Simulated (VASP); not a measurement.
# C (P6_3/mmc) in VASP: notebook

C is run at these levels: revPBE, PBEsol; tasks: single point.

All numbers are computed with VASP 6.6.1; they aren't measurements. Logs are shortened: lines on timing, memory, paths and dates and some standing lists are left out, and cuts for length are marked.

## 1. The cell of the first run

It takes space group P6_3/mmc (No. 194, hexagonal). The conventional cell has a = 2.505 Å, b = 2.505 Å, c = 12.273 Å, α = 90.00°, β = 90.00°, γ = 120.00°. C (site symmetry 3m) has 4 C at 1.53 Å within 2.0 Å. C (site symmetry 3m) has 4 C at 1.53 Å within 2.0 Å. Within 2.0 Å of C (site symmetry 3m) lie 4 C at 1.53 Å.

## 2. Single point, revPBE

Contents of INCAR:

```
PREC = Accurate
ENCUT = 520
EDIFF = 1E-7
ISMEAR = -1
SIGMA = 0.05
LREAL = False
LASPH = True
NELM = 100
ALGO = Normal
ISIF = 2
LWAVE = False
LCHARG = False
GGA = RE
NBANDS = 36
```

Contents of KPOINTS:

```
Automatic mesh
0
Gamma
  12 12 3
```

Contents of POSCAR:

```
C
1.0
    2.5051726443      0.0000000000      0.0000000000
   -1.2525863222      2.1695431509      0.0000000000
    0.0000000000      0.0000000000     12.2727733403
C
12
Direct
    0.6666666667      0.3333333333      0.3541700000
    0.3333333333      0.6666666667      0.8541700000
    0.6666666667      0.3333333333      0.1458300000
    0.3333333333      0.6666666667      0.6458300000
    0.6666666667      0.3333333333      0.4791700000
    0.3333333333      0.6666666667      0.9791700000
    0.6666666667      0.3333333333      0.0208300000
    0.3333333333      0.6666666667      0.5208300000
    0.0000000000      0.0000000000      0.8125000000
    0.0000000000      0.0000000000      0.3125000000
    0.0000000000      0.0000000000      0.6875000000
    0.0000000000      0.0000000000      0.1875000000
```

Potentials or basis: VASP PAW PBE potentials, release 64 (C).

Started as:

```sh
$ cat potpaw_PBE.64/C/POTCAR > POTCAR
$ mpirun -np 1 vasp_std > vasp.out
```

OUTCAR:

```text
PREC = Accurate
   ENCUT = 520
   EDIFF = 1E-7
   ISMEAR = -1
   LREAL = False
   LASPH = True
   NELM = 100
   ISIF = 2
   GGA = RE

 ion  position               nearest neighbor table
   1  0.667  0.333  0.354-   5 1.53  10 1.53  10 1.53  10 1.53
   2  0.333  0.667  0.854-   6 1.53   9 1.53   9 1.53   9 1.53
   3  0.667  0.333  0.146-   7 1.53  12 1.53  12 1.53  12 1.53
   4  0.333  0.667  0.646-   8 1.53  11 1.53  11 1.53  11 1.53
   5  0.667  0.333  0.479-   8 1.53   8 1.53   8 1.53   1 1.53
   6  0.333  0.667  0.979-   7 1.53   7 1.53   7 1.53   2 1.53
   7  0.667  0.333  0.021-   6 1.53   6 1.53   6 1.53   3 1.53
   8  0.333  0.667  0.521-   5 1.53   5 1.53   5 1.53   4 1.53
   9  0.000  0.000  0.812-  11 1.53   2 1.53   2 1.53   2 1.53
  10  0.000  0.000  0.312-  12 1.53   1 1.53   1 1.53   1 1.53
  11  0.000  0.000  0.688-   9 1.53   4 1.53   4 1.53   4 1.53
  12  0.000  0.000  0.188-  10 1.53   3 1.53   3 1.53   3 1.53

  LATTYP: Found a hexagonal cell.
 ALAT       =     2.5051726443
 C/A-ratio  =     4.8989730781

  Lattice vectors:

 A1 = (   2.5051726443,   0.0000000000,   0.0000000000)
 A2 = (  -1.2525863222,   2.1695431509,   0.0000000000)
 A3 = (   0.0000000000,   0.0000000000,  12.2727733403)

Analysis of symmetry for initial positions (statically):
=====================================================================
 Subroutine PRICEL returns:
 Original cell was already a primitive cell.

 Routine SETGRP: Setting up the symmetry group for a
 hexagonal supercell.

 Subroutine GETGRP returns: Found 24 space group operations
 (whereof 12 operations were pure point group operations)
 out of a pool of 24 trial point group operations.

The static configuration has the point symmetry D_3d.
 The point group associated with its full space group is D_6h.

Analysis of symmetry for dynamics (positions and initial velocities):
=====================================================================
 Subroutine PRICEL returns:
 Original cell was already a primitive cell.

 Routine SETGRP: Setting up the symmetry group for a
 hexagonal supercell.

 Subroutine GETGRP returns: Found 24 space group operations
 (whereof 12 operations were pure point group operations)
 out of a pool of 24 trial point group operations.

The dynamic configuration has the point symmetry D_3d.
 The point group associated with its full space group is D_6h.

 Subroutine INISYM returns: Found 24 space group operations
 (whereof 12 operations are pure point group operations),
 and found     1 'primitive' translations

----------------------------------------------------------------------------------------

                                     Primitive cell

  volume of cell :      66.7035

  direct lattice vectors                    reciprocal lattice vectors
     2.505172644  0.000000000  0.000000000     0.399174086  0.230463266  0.000000000
    -1.252586322  2.169543151  0.000000000     0.000000000  0.460926532  0.000000000
     0.000000000  0.000000000 12.272773340     0.000000000  0.000000000  0.081481176

  length of vectors
     2.505172644  2.505172644 12.272773340     0.460926532  0.460926532  0.081481176

  position of ions in fractional coordinates (direct lattice)
     0.666666667  0.333333333  0.354170000
     0.333333333  0.666666667  0.854170000
     0.666666667  0.333333333  0.145830000
     0.333333333  0.666666667  0.645830000
     0.666666667  0.333333333  0.479170000
     0.333333333  0.666666667  0.979170000
     0.666666667  0.333333333  0.020830000
     0.333333333  0.666666667  0.520830000
     0.000000000  0.000000000  0.812500000
     0.000000000  0.000000000  0.312500000
     0.000000000  0.000000000  0.687500000
     0.000000000  0.000000000  0.187500000

  ion indices of the primitive-cell ions
   primitive index   ion index
                 1           1
                 2           2
                 3           3
                 4           4
                 5           5
                 6           6
                 7           7
                 8           8
                 9           9
                10          10
                11          11
                12          12

----------------------------------------------------------------------------------------

 KPOINTS: Automatic mesh

Automatic generation of k-mesh.
 Grid dimensions read from file:
 generate k-points for:   12   12    3

 Generating k-lattice:

  Cartesian coordinates                     Fractional coordinates (reciprocal lattice)
     0.033264507  0.019205272  0.000000000     0.083333333 -0.000000000  0.000000000
     0.000000000  0.038410544  0.000000000     0.000000000  0.083333333  0.000000000
     0.000000000  0.000000000  0.027160392     0.000000000  0.000000000  0.333333333

  Length of vectors
     0.038410544  0.038410544  0.027160392

  Shift w.r.t. Gamma in fractional coordinates (k-lattice)
     0.000000000  0.000000000  0.000000000

 Subroutine IBZKPT returns following result:
 ===========================================

 Found     38 irreducible k-points:

 Following reciprocal coordinates:
            Coordinates               Weight
  0.000000  0.000000  0.000000      1.000000
  0.083333  0.000000  0.000000      6.000000
  0.166667 -0.000000  0.000000      6.000000
  0.250000  0.000000  0.000000      6.000000
  0.333333  0.000000  0.000000      6.000000
  0.416667 -0.000000  0.000000      6.000000
[... 16 lines left out ...]
  0.250000  0.000000  0.333333     12.000000
  0.333333  0.000000  0.333333     12.000000
 [... further k-points ...]
   k-points           NKPTS =     38   k-points in BZ     NKDIM =     38   number of bands    NBANDS=     36
   number of dos      NEDOS =    301   number of ions     NIONS =     12
   total plane-waves  NPLWV =  38400
   dimension x,y,z NGX =    20 NGY =   20 NGZ =   96
   dimension x,y,z NGXF=    40 NGYF=   40 NGZF=  192
   ions per type =              12
   NGX,Y,Z   is equivalent  to a cutoff of  13.27, 13.27, 13.00 a.u.
   NGXF,Y,Z  is equivalent  to a cutoff of  26.54, 26.54, 26.01 a.u.
 SYSTEM =  unknown system
   PREC   = accura    normal or accurate (medium, high low for compatibility)
   ISTART =      0    job   : 0-new  1-cont  2-samecut
   ICHARG =      2    charge: 1-file 2-atom 10-const
   ISPIN  =      1    spin polarized calculation?
   LNONCOLLINEAR =      F non collinear calculations
   LSORBIT =      F    spin-orbit coupling
   LASPH  =      T    aspherical Exc in radial PAW
   ENCUT  =  520.0 eV  38.22 Ry    6.18 a.u.   4.66  4.66 22.82*2*pi/ulx,y,z
   NELM   =    100;   NELMIN=  2; NELMDL= -5     # of ELM steps
   EDIFF  = 0.1E-06   stopping-criterion for ELM
   LREAL  =      F    real-space projection
   EDIFFG = 0.1E-05   stopping-criterion for IOM
   NSW    =      0    number of steps for IOM
   IBRION =     -1    ionic relax: 0-MD 1-quasi-New 2-CG
   NFREE  =      0    steps in history (QN), initial steepest desc. (CG)
   ISIF   =      2    stress and relaxation
   ISYM   =      2    0-nonsym 1-usesym 2-fastsym
   POTIM  = 0.5000    time-step for ionic-motion
   TEBEG  =    0.0;   TEEND  =   0.0 temperature during run
   PSTRESS=    0.0 pullay stress
   NELECT =      48.0000    total number of electrons
   NUPDOWN=      -1.0000    fix difference up-down
   EMIN   =  10.00;   EMAX   =-10.00  energy-range for DOS
   EFERMI =   0.00;   METHOD = LEGACY
   ISMEAR =    -1;   SIGMA  =   0.05  broadening in eV -4-tet -1-fermi 0-gaus
   EFERMI_NEDOS =   21; number of points for ismear=-14 and -15
   IALGO  =     38    algorithm
   IMIX   =      4    mixing-type and parameters
     AMIX     =   0.40;   BMIX     =  1.00
     AMIX_MAG =   1.60;   BMIX_MAG =  1.00
  volume/ion in A,a.u.               =       5.56        37.51
  Fermi-wavevector in a.u.,A,eV,Ry     =   1.467030  2.772285 29.282150  2.152177
  Thomas-Fermi vector in A             =   2.582697
   LORBIT       =      0    0 simple, 1 ext, 2 COOP (PROOUT), +10 PAW based schemes
   GGA     = RE    functional components
   LHFCALC =     F    Hartree Fock is set to
   AEXX    =    0.0000 exact exchange contribution
   IVDW    =     0    specifies the selected vdW correction
   LEPSILON=     F    determine dielectric tensor
   LRPA    =     F    only Hartree local field effects (RPA)
 non-spin polarized calculation
  energy-cutoff  :      520.00
  volume of cell :       66.70
 maximum number of plane-waves:      1821
 NGX is ok and might be reduce to    20

 number of electron      47.9999998 magnetization

 Free energy of the ion-electron system (eV)
  ---------------------------------------------------
  ext. energy  EPLUGINS =         0.00000000
  ---------------------------------------------------
  free energy    TOTEN  =      -104.06308204 eV

  energy without entropy =     -104.06308204  energy(sigma->0) =     -104.06308204

 E-fermi :  11.1807     XC(G=0): -13.2928

 val. band max:       10.2138405631   @ k =   0.0000   0.0000   0.0000
 cond. band min:      14.6382996800   @ k =   0.3333   0.0000   0.0000
 fundamental gap:      4.4244591169
 Fermi energy:        11.1806993171

 k-point     1 :       0.0000    0.0000    0.0000
  band No.  band energies     occupation
      1     -11.7055      2.00000
      2     -10.9490      2.00000
      3     -10.9026      2.00000
      4      -8.6484      2.00000
      5      -8.6251      2.00000
      6      -5.7999      2.00000
[... 28 lines left out ...]
     35      18.2309      0.00000
     36      18.3240      0.00000

 k-point     2 :       0.0833    0.0000    0.0000
  band No.  band energies     occupation
      1     -11.5322      2.00000
      2     -10.7772      2.00000
      3     -10.7303      2.00000
      4      -8.4815      2.00000
      5      -8.4575      2.00000
      6      -5.6458      2.00000
[... 28 lines left out ...]
     35      18.7770      0.00000
     36      18.8671      0.00000
[... 817 lines left out ...]
     35      20.1524      0.00000
     36      20.5566      0.00000

 k-point    24 :       0.3333    0.0000    0.3333
  band No.  band energies     occupation
      1      -8.8948      2.00000
      2      -8.6430      2.00000
      3      -7.6439      2.00000
      4      -6.9109      2.00000
      5      -5.0483      2.00000
      6      -4.0294      2.00000
[... 28 lines left out ...]
     35      19.4554      0.00000
     36      20.2177      0.00000

 [... further k-points ...]
[... 5 lines left out ...]
  --------------------------------------------------------------------------------------
  -------------------------------------------------------------------------------------
  Total        5.7719893      5.7719893      9.3487924     -0.0000000      0.0000000      0.0000000
  in kB      138.6396442    138.6396442    224.5522596     -0.0000000      0.0000000      0.0000000
  external PRESSURE =     167.2771827 kB  Pullay stress =       0.0000000 kB

 VOLUME and BASIS-vectors are now :
 -----------------------------------------------------------------------------
  energy-cutoff  :      520.00
  volume of cell :       66.70
      direct lattice vectors                 reciprocal lattice vectors
     2.505172644  0.000000000  0.000000000     0.399174086  0.230463266  0.000000000
    -1.252586322  2.169543151  0.000000000     0.000000000  0.460926532  0.000000000
     0.000000000  0.000000000 12.272773340     0.000000000  0.000000000  0.081481176

 POSITION                                       TOTAL-FORCE (eV/Angst)
 -----------------------------------------------------------------------------------
      1.25259      0.72318      4.34665        -0.000000      0.000000      0.321047
     -0.00000      1.44636     10.48303         0.000000     -0.000000      0.321047
      1.25259      0.72318      1.78974        -0.000000      0.000000     -0.321047
     -0.00000      1.44636      7.92613         0.000000     -0.000000     -0.321047
      1.25259      0.72318      5.88074        -0.000000      0.000000     -0.027299
     -0.00000      1.44636     12.01713         0.000000     -0.000000     -0.027299
      1.25259      0.72318      0.25564        -0.000000      0.000000      0.027299
     -0.00000      1.44636      6.39203         0.000000     -0.000000      0.027299
      0.00000      0.00000      9.97163        -0.000000      0.000000      0.342608
      0.00000      0.00000      3.83524         0.000000     -0.000000      0.342608
      0.00000      0.00000      8.43753        -0.000000      0.000000     -0.342608
      0.00000      0.00000      2.30115         0.000000     -0.000000     -0.342608
 -----------------------------------------------------------------------------------
    total drift:                               -0.000000      0.000000      0.000000

  FREE ENERGIE OF THE ION-ELECTRON SYSTEM (eV)
  ---------------------------------------------------
  free  energy   TOTEN  =      -104.0630820402 eV

  energy  without entropy=     -104.0630820402  energy(sigma->0) =     -104.06308204
```

Run time: 75 s. Hardware: 1 thread of AMD EPYC 7R13 (Zen 3), shared host; peak memory 0.18 GiB.

What came out:

```
Free energy            : -104.0631 eV
Pressure               : 16.7 GPa
Largest force          : 0.343 eV/Å
Band gap on the k mesh : 4.42 eV (least direct gap 5.35 eV)
```

Forces on the atoms (eV/Å):
```
C    0.000  0.000  0.321
C    0.000  0.000  0.321
C    0.000  0.000 -0.321
C    0.000  0.000 -0.321
C    0.000  0.000 -0.027
C    0.000  0.000 -0.027
C    0.000  0.000  0.027
C    0.000  0.000  0.027
C    0.000  0.000  0.343
C    0.000  0.000  0.343
C    0.000  0.000 -0.343
C    0.000  0.000 -0.343
```

Levels at points of the mesh, in eV from the valence-band top:
| k point | band 22 | band 23 | band 24 | band 25 | band 26 | band 27 |
| --- | --- | --- | --- | --- | --- | --- |
| (0.00, 0.00, 0.00) | -0.16 | 0.00 | 0.00 | 5.35 | 5.35 | 5.72 |
| (0.50, 0.00, 0.00) | -4.15 | -3.71 | -2.95 | 4.56 | 5.14 | 5.30 |

Caveat: the stress differs along the axes, from 14 to 22 GPa; the PAW data sets were made with another functional, which shifts forces and pressure a little. A k mesh can miss the band edges.

## 3. Single point, PBEsol

This run uses another cell than the first one, of 5.67 Å³/atom.

Contents of INCAR:

```
SYSTEM = C
  PREC = Accurate
  ENCUT = 520
  EDIFF = 1E-6
  ISMEAR = -1
  SIGMA = 0.05
  LREAL = .False.
  LASPH = .True.
  NELM = 80
  ALGO = Normal
  ISIF = 2
  LWAVE = .False.
  LCHARG = .True.
  GGA = PS
  LELF = .True.
  LVHAR = .True.
  NBANDS = 36
```

Contents of KPOINTS:

```
regular mesh
0
Gamma
  12 12 3
  0 0 0
```

Edit POSCAR of step 2 so:

```diff
@@ -2,5 +2,5 @@
 1.0
-    2.5051726443      0.0000000000      0.0000000000
-   -1.2525863222      2.1695431509      0.0000000000
-    0.0000000000      0.0000000000     12.2727733403
+    2.5221000000      0.0000000000      0.0000000000
+   -1.2610500000      2.1842026709      0.0000000000
+    0.0000000000      0.0000000000     12.3557000000
 C
```

Potentials or basis: VASP PAW PBE potentials, release 64 (C).

Started as:

```sh
$ cat potpaw_PBE.64/C/POTCAR > POTCAR
$ mpirun -np 1 vasp_std > vasp.out
```

OUTCAR:

```text
SYSTEM = C
   PREC = Accurate
   ENCUT = 520
   EDIFF = 1E-6
   ISMEAR = -1
   LREAL = .False.
   LASPH = .True.
   NELM = 80
   ISIF = 2
   GGA = PS

 ion  position               nearest neighbor table
   1  0.667  0.333  0.354-   5 1.54  10 1.54  10 1.54  10 1.54
   2  0.333  0.667  0.854-   6 1.54   9 1.54   9 1.54   9 1.54
   3  0.667  0.333  0.146-   7 1.54  12 1.54  12 1.54  12 1.54
   4  0.333  0.667  0.646-   8 1.54  11 1.54  11 1.54  11 1.54
   5  0.667  0.333  0.479-   8 1.54   8 1.54   8 1.54   1 1.54
[... 1167 lines left out ...]
  external PRESSURE =     -34.5357542 kB  Pullay stress =       0.0000000 kB

 VOLUME and BASIS-vectors are now :
 -----------------------------------------------------------------------------
  energy-cutoff  :      520.00
  volume of cell :       68.06
      direct lattice vectors                 reciprocal lattice vectors
     2.522100000  0.000000000  0.000000000     0.396494984  0.228916486  0.000000000
    -1.261050000  2.184202671  0.000000000     0.000000000  0.457832972  0.000000000
     0.000000000  0.000000000 12.355700000     0.000000000  0.000000000  0.080934306

 POSITION                                       TOTAL-FORCE (eV/Angst)
 -----------------------------------------------------------------------------------
      1.26105      0.72807      4.37602         0.000000     -0.000000      0.310693
     -0.00000      1.45614     10.55387         0.000000     -0.000000      0.310693
      1.26105      0.72807      1.80183         0.000000      0.000000     -0.310693
     -0.00000      1.45614      7.97968        -0.000000      0.000000     -0.310693
      1.26105      0.72807      5.92048        -0.000000      0.000000     -0.027191
     -0.00000      1.45614     12.09833        -0.000000      0.000000     -0.027191
      1.26105      0.72807      0.25737        -0.000000      0.000000      0.027191
     -0.00000      1.45614      6.43522         0.000000      0.000000      0.027191
      0.00000      0.00000     10.03901        -0.000000      0.000000      0.339563
      0.00000      0.00000      3.86116        -0.000000      0.000000      0.339563
      0.00000      0.00000      8.49454         0.000000     -0.000000     -0.339563
      0.00000      0.00000      2.31669         0.000000     -0.000000     -0.339563
 -----------------------------------------------------------------------------------
    total drift:                               -0.000000      0.000000      0.000000

  FREE ENERGIE OF THE ION-ELECTRON SYSTEM (eV)
  ---------------------------------------------------
  free  energy   TOTEN  =      -115.4105451023 eV

  energy  without entropy=     -115.4105451023  energy(sigma->0) =     -115.41054510
```

Run time: 65 s. Hardware: 1 thread of AMD EPYC 7R13 (Zen 3), shared host; peak memory 0.18 GiB.

Results:

```yaml
Free_energy: -115.4105 eV
Pressure: -3.5 GPa
Largest_force: 0.340 eV/Å
Band_gap_on_the_k_mesh: 4.26 eV (least direct gap 5.24 eV)
```

Forces on the atoms (eV/Å):
```
C    0.000  0.000  0.311
C    0.000  0.000  0.311
C    0.000  0.000 -0.311
C    0.000  0.000 -0.311
C    0.000  0.000 -0.027
C    0.000  0.000 -0.027
C    0.000  0.000  0.027
C    0.000  0.000  0.027
C    0.000  0.000  0.340
C    0.000  0.000  0.340
C    0.000  0.000 -0.340
C    0.000  0.000 -0.340
```

Caveat: the stress differs along the axes, from -6 to 2 GPa; the PAW data sets were made with another functional, which shifts forces and pressure a little. A k mesh can miss the band edges.
